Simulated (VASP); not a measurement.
# Hf16N (a cell with a defect) in VASP: single point with PBE

Aim: the single point of Hf16N (a cell with a defect) with PBE.

Everything below comes from runs of VASP 6.6.1. Logs are shortened: lines on timing, memory, paths and dates and some standing lists are left out, and cuts for length are marked.

## (1) The cell of the first run

The cell holds a defect, 17 atoms: a = 6.411 Å, b = 6.411 Å, c = 10.122 Å, α = 90.00°, β = 90.00°, γ = 120.00°.

## (2) Single point, PBE

Input file INCAR:

```
ALGO = Normal ; EDIFF = 1E-6
ENCUT = 520 ; GGA = PE
ISIF = 2 ; ISMEAR = 1
LASPH = True ; LCHARG = True
LELF = True ; LREAL = Auto
LVHAR = True ; LWAVE = False
NBANDS = 96 ; NELM = 80
PREC = Accurate ; SIGMA = 0.1
```

Input file KPOINTS:

```
k-points
0
Gamma
  3 3 2
```

Input file POSCAR:

```
Hf16N
1.0
    6.4112933600      0.0000000000      0.0000000000
   -3.2056466800      5.5523429200      0.0000000000
    0.0000000000      0.0000000000     10.1215442000
Hf N
16 1
Direct
    0.1660890754      0.3327951869      0.1243747965
    0.3338100894      0.1683424481      0.3742807348
    0.1683830553      0.3339276818      0.6264865197
    0.3326500325      0.1659733581      0.8763926556
    0.1660461077      0.8327565618      0.1274837095
    0.3337981188      0.6648501458      0.3742479334
    0.1660370072      0.8327243232      0.6311465794
    0.3327274093      0.6659779580      0.8763476032
    0.6659692238      0.3327818592      0.1244086846
    0.8327075933      0.1660821411      0.3696128699
    0.6648614418      0.3338976044      0.6264837533
    0.8326401607      0.1659591299      0.8732498545
    0.6660489517      0.8327365702      0.1243754881
    0.8303517404      0.6649047174      0.3742349907
    0.6649160630      0.8304773438      0.6264378117
    0.8325614477      0.6659282493      0.8763385136
    0.4993948094      0.4994214226      0.5003409460
```

Potentials or basis: VASP PAW PBE potentials, release 64 (Hf_pv, N).

Command:

```
$ cat potpaw_PBE.64/Hf_pv/POTCAR potpaw_PBE.64/N/POTCAR > POTCAR
$ mpirun -np 1 vasp_std > vasp.out
```

OUTCAR:

```text
EDIFF = 1E-6
   ENCUT = 520
   GGA = PE
   ISIF = 2
   ISMEAR = 1
   LASPH = True
   LREAL = Auto
   NELM = 80
   PREC = Accurate

 ion  position               nearest neighbor table
   1  0.166  0.333  0.124-  10 3.10   8 3.12   4 3.12   6 3.13   2 3.13  12 3.14   9 3.20  13 3.21
                             5 3.21   5 3.21  13 3.21   9 3.21
   2  0.334  0.168  0.374-  17 2.24   5 3.12   9 3.13   1 3.13   3 3.15  11 3.15   6 3.18  14 3.18
                             7 3.20  10 3.21  10 3.21  14 3.23   6 3.23
   3  0.168  0.334  0.626-  17 2.24  12 3.12   8 3.13   4 3.13   6 3.15   2 3.15  11 3.18  15 3.18
                            10 3.20   7 3.21   7 3.21  15 3.23  11 3.23
   4  0.333  0.166  0.876-   7 3.10   1 3.12   9 3.12  11 3.13   3 3.13   5 3.14  16 3.21   8 3.21
                            12 3.21  12 3.21   8 3.21  16 3.21
   5  0.166  0.833  0.127-   6 3.12  14 3.12   2 3.12   4 3.14   8 3.14  16 3.14   9 3.21   1 3.21
                            13 3.21  13 3.21   1 3.21   9 3.21
   6  0.334  0.665  0.374-  17 2.24   5 3.12   1 3.13  13 3.13   3 3.15  15 3.15   2 3.18  14 3.18
                             7 3.20  10 3.21  10 3.21  14 3.23   2 3.23
   7  0.166  0.833  0.631-   4 3.10   8 3.10  16 3.10   2 3.20   6 3.20  14 3.20   3 3.21  15 3.21
                            11 3.21  11 3.21  15 3.21   3 3.21
   8  0.333  0.666  0.876-   7 3.10   1 3.12  13 3.12   3 3.13  15 3.13   5 3.14  16 3.20   4 3.21
                            12 3.21   4 3.21  12 3.21  16 3.21
   9  0.666  0.333  0.124-  10 3.10  16 3.12   4 3.12  14 3.13   2 3.13  12 3.15   1 3.20  13 3.21
                             5 3.21   5 3.21  13 3.21   1 3.21
  10  0.833  0.166  0.370-  13 3.10   9 3.10   1 3.10  15 3.20  11 3.20   3 3.20   6 3.21   2 3.21
                            14 3.21  14 3.21   2 3.21   6 3.21
  11  0.665  0.334  0.626-  17 2.24  12 3.12  16 3.13   4 3.13   2 3.15  14 3.15   3 3.18  15 3.18
                            10 3.20   7 3.21   7 3.21  15 3.23   3 3.23
  12  0.833  0.166  0.873-  15 3.12  11 3.12   3 3.12  13 3.14   1 3.14   9 3.15   8 3.21  16 3.21
                             4 3.21   4 3.21  16 3.21   8 3.21
  13  0.666  0.833  0.124-  10 3.10   8 3.12  16 3.12  14 3.13   6 3.13  12 3.14   9 3.21   1 3.21
                             5 3.21   5 3.21   1 3.21   9 3.21
  14  0.830  0.665  0.374-  17 2.24   5 3.12   9 3.13  13 3.13  15 3.15  11 3.15   6 3.18   2 3.18
                             7 3.20  10 3.21  10 3.21   2 3.23   6 3.23
  15  0.665  0.830  0.626-  17 2.24  12 3.12  16 3.13   8 3.13  14 3.15   6 3.15   3 3.18  11 3.18
                            10 3.20   7 3.21   7 3.21  11 3.23   3 3.23
  16  0.833  0.666  0.876-   7 3.10   9 3.12  13 3.12  11 3.13  15 3.13   5 3.14   8 3.20   4 3.21
                            12 3.21  12 3.21   4 3.21   8 3.21
  17  0.499  0.499  0.500-  14 2.24   6 2.24   2 2.24  11 2.24  15 2.24   3 2.24

  LATTYP: Found a hexagonal cell.
 ALAT       =     6.4112933600
 C/A-ratio  =     1.5787055172

  Lattice vectors:

 A1 = (   6.4112933600,   0.0000000000,   0.0000000000)
 A2 = (  -3.2056466800,   5.5523429200,   0.0000000000)
 A3 = (   0.0000000000,   0.0000000000,  10.1215442000)

Analysis of symmetry for initial positions (statically):
=====================================================================
 Subroutine PRICEL returns:
 Original cell was already a primitive cell.

 Routine SETGRP: Setting up the symmetry group for a
 hexagonal supercell.

 Subroutine GETGRP returns: Found  1 space group operations
 (whereof  1 operations were pure point group operations)
 out of a pool of 24 trial point group operations.

The static configuration has the point symmetry C_1 .

Analysis of symmetry for dynamics (positions and initial velocities):
=====================================================================
 Subroutine PRICEL returns:
 Original cell was already a primitive cell.

 Routine SETGRP: Setting up the symmetry group for a
 hexagonal supercell.

 Subroutine GETGRP returns: Found  1 space group operations
 (whereof  1 operations were pure point group operations)
 out of a pool of 24 trial point group operations.

The dynamic configuration has the point symmetry C_1 .

 Subroutine INISYM returns: Found  1 space group operations
 (whereof  1 operations are pure point group operations),
 and found     1 'primitive' translations

----------------------------------------------------------------------------------------

                                     Primitive cell

[... 48 lines left out ...]

----------------------------------------------------------------------------------------

 KPOINTS: k-points

Automatic generation of k-mesh.
 Grid dimensions read from file:
 generate k-points for:    3    3    2

 Generating k-lattice:

  Cartesian coordinates                     Fractional coordinates (reciprocal lattice)
     0.051991590  0.030017358  0.000000000     0.333333333  0.000000000  0.000000000
     0.000000000  0.060034717  0.000000000     0.000000000  0.333333333  0.000000000
     0.000000000  0.000000000  0.049399577     0.000000000  0.000000000  0.500000000

  Length of vectors
     0.060034717  0.060034717  0.049399577

  Shift w.r.t. Gamma in fractional coordinates (k-lattice)
     0.000000000  0.000000000  0.000000000

 Subroutine IBZKPT returns following result:
 ===========================================

 Found     10 irreducible k-points:

 Following reciprocal coordinates:
            Coordinates               Weight
  0.000000  0.000000  0.000000      1.000000
  0.333333  0.000000  0.000000      2.000000
  0.000000  0.333333  0.000000      2.000000
 -0.333333  0.333333  0.000000      2.000000
  0.333333  0.333333  0.000000      2.000000
  0.000000  0.000000  0.500000      1.000000
  0.333333  0.000000  0.500000      2.000000
  0.000000  0.333333  0.500000      2.000000
 -0.333333  0.333333  0.500000      2.000000
  0.333333  0.333333  0.500000      2.000000
   k-points           NKPTS =     10   k-points in BZ     NKDIM =     10   number of bands    NBANDS=     96
   number of dos      NEDOS =    301   number of ions     NIONS =     17
   total plane-waves  NPLWV = 184320
   dimension x,y,z NGX =    48 NGY =   48 NGZ =   80
   dimension x,y,z NGXF=    96 NGYF=   96 NGZF=  160
   ions per type =              16   1
   NGX,Y,Z   is equivalent  to a cutoff of  12.45, 12.45, 13.14 a.u.
   NGXF,Y,Z  is equivalent  to a cutoff of  24.89, 24.89, 26.28 a.u.
 SYSTEM =  unknown system
   PREC   = accura    normal or accurate (medium, high low for compatibility)
   ISTART =      0    job   : 0-new  1-cont  2-samecut
   ICHARG =      2    charge: 1-file 2-atom 10-const
   ISPIN  =      1    spin polarized calculation?
   LNONCOLLINEAR =      F non collinear calculations
   LSORBIT =      F    spin-orbit coupling
   LASPH  =      T    aspherical Exc in radial PAW
   ENCUT  =  520.0 eV  38.22 Ry    6.18 a.u.  11.92 11.92 18.82*2*pi/ulx,y,z
   NELM   =     80;   NELMIN=  2; NELMDL= -5     # of ELM steps
   EDIFF  = 0.1E-05   stopping-criterion for ELM
   LREAL  =      T    real-space projection
   EDIFFG = 0.1E-04   stopping-criterion for IOM
   NSW    =      0    number of steps for IOM
[... 5 lines left out ...]
   TEBEG  =    0.0;   TEEND  =   0.0 temperature during run
   PSTRESS=    0.0 pullay stress
   NELECT =     165.0000    total number of electrons
   NUPDOWN=      -1.0000    fix difference up-down
   EMIN   =  10.00;   EMAX   =-10.00  energy-range for DOS
   EFERMI =   0.00;   METHOD = LEGACY
   ISMEAR =     1;   SIGMA  =   0.10  broadening in eV -4-tet -1-fermi 0-gaus
   EFERMI_NEDOS =   21; number of points for ismear=-14 and -15
   IALGO  =     38    algorithm
   IMIX   =      4    mixing-type and parameters
     AMIX     =   0.40;   BMIX     =  1.00
     AMIX_MAG =   1.60;   BMIX_MAG =  1.00
  volume/ion in A,a.u.               =      21.19       143.03
  Fermi-wavevector in a.u.,A,eV,Ry     =   1.261866  2.384581 21.664636  1.592306
  Thomas-Fermi vector in A             =   2.395303
   LORBIT       =      0    0 simple, 1 ext, 2 COOP (PROOUT), +10 PAW based schemes
   GGA     = PE    functional components
   LHFCALC =     F    Hartree Fock is set to
   AEXX    =    0.0000 exact exchange contribution
   IVDW    =     0    specifies the selected vdW correction
   LEPSILON=     F    determine dielectric tensor
   LRPA    =     F    only Hartree local field effects (RPA)
 non-spin polarized calculation
 Methfessel and Paxton  Order N= 1 SIGMA  =   0.10
  energy-cutoff  :      520.00
  volume of cell :      360.30
 maximum number of plane-waves:      9744
   NGX = 23   NGY = 23   NGZ = 37

 number of electron     165.0000031 magnetization

 Free energy of the ion-electron system (eV)
  ---------------------------------------------------
  ext. energy  EPLUGINS =         0.00000000
  ---------------------------------------------------
  free energy    TOTEN  =      -170.99978642 eV

  energy without entropy =     -170.99385274  energy(sigma->0) =     -170.99780852

 E-fermi :   5.0520     XC(G=0): -11.3557

 val. band max:        4.9155006353   @ k =   0.3333   0.0000   0.0000
 cond. band min:       5.0740769555   @ k =   0.0000   0.3333   0.0000
 fundamental gap:      0.1585763202
 Fermi energy:         5.0520027728

 k-point     1 :       0.0000    0.0000    0.0000
  band No.  band energies     occupation
      1     -26.0662      2.00000
      2     -25.9783      2.00000
      3     -25.9524      2.00000
      4     -25.9522      2.00000
      5     -25.9354      2.00000
      6     -25.9354      2.00000
[... 959 lines left out ...]
     93       5.8396     -0.00000
     94       6.0206     -0.00000
 [bands above 94 left out]

------------------------ aborting loop because EDIFF is reached ----------------------------------------

  FORCE on cell =-STRESS in cart. coord.  units (eV):
  Direction    XX          YY          ZZ          XY          YZ          ZX
  --------------------------------------------------------------------------------------
  -------------------------------------------------------------------------------------
  Total        0.3258577      0.3566353      4.4459813     -0.0014589      0.0003665     -0.0006481
  in kB        1.4490048      1.5858649     19.7701291     -0.0064875      0.0016298     -0.0028819
  external PRESSURE =       7.6016663 kB  Pullay stress =       0.0000000 kB

 VOLUME and BASIS-vectors are now :
 -----------------------------------------------------------------------------
  energy-cutoff  :      520.00
  volume of cell :      360.30
      direct lattice vectors                 reciprocal lattice vectors
     6.411293360  0.000000000  0.000000000     0.155974769  0.090052075  0.000000000
    -3.205646680  5.552342920  0.000000000     0.000000000  0.180104150  0.000000000
     0.000000000  0.000000000 10.121544200     0.000000000  0.000000000  0.098799154

 POSITION                                       TOTAL-FORCE (eV/Angst)
 -----------------------------------------------------------------------------------
     -0.00198      1.84779      1.25887        -0.001465     -0.001692      0.003365
      1.60051      0.93469      3.78830         0.000591      0.051364      0.027233
      0.00910      1.85408      6.34101         0.044610      0.025098     -0.028064
      1.60067      0.92154      8.87045        -0.000439      0.000135     -0.004250
     -1.60495      4.62375      1.29033        -0.000501     -0.000952      0.000552
      0.00880      3.69148      3.78797         0.044965     -0.023584      0.027503
[... 9 lines left out ...]
      3.20306      3.69746      8.86990         0.001767      0.001220     -0.001315
      1.60080      2.77296      5.06422        -0.001938     -0.002039      0.002209
 -----------------------------------------------------------------------------------
    total drift:                                0.002539      0.003392      0.001061

  FREE ENERGIE OF THE ION-ELECTRON SYSTEM (eV)
  ---------------------------------------------------
  free  energy   TOTEN  =      -170.9997864165 eV

  energy  without entropy=     -170.9938527358  energy(sigma->0) =     -170.99780852
```

Run time: 9.9 min. Hardware: 1 thread of Intel Xeon Platinum 8559C (Emerald Rapids), shared host; peak memory 0.55 GiB.

Results:

```yaml
Free_energy: -170.9998 eV
Pressure: 0.8 GPa
Largest_force: 0.059 eV/Å
Band_gap_on_the_k_mesh: zero (an odd number of electrons rules out a gap without spin polarisation)
```

Forces in eV/Å, atoms in the order of the input:
```
Hf  -0.001 -0.002  0.003
Hf   0.001  0.051  0.027
Hf   0.045  0.025 -0.028
Hf   0.000  0.000 -0.004
Hf  -0.001 -0.001  0.001
Hf   0.045 -0.024  0.028
Hf   0.000  0.001  0.001
Hf  -0.002  0.000 -0.002
Hf   0.003 -0.001  0.001
Hf   0.000  0.000 -0.003
Hf  -0.044  0.026 -0.028
Hf   0.000  0.002 -0.001
Hf  -0.001  0.001  0.002
Hf  -0.043 -0.025  0.028
Hf   0.000 -0.053 -0.027
Hf   0.002  0.001 -0.001
N   -0.002 -0.002  0.002
```

Caveat: the k points lie up to 0.38 Å⁻¹ apart, too coarse for converged energies and pressures of a metal; spin-orbit coupling is left out, which moves the levels of the heavy elements.

The gap in the log of VASP goes by the Fermi energy; the results here count the filled bands.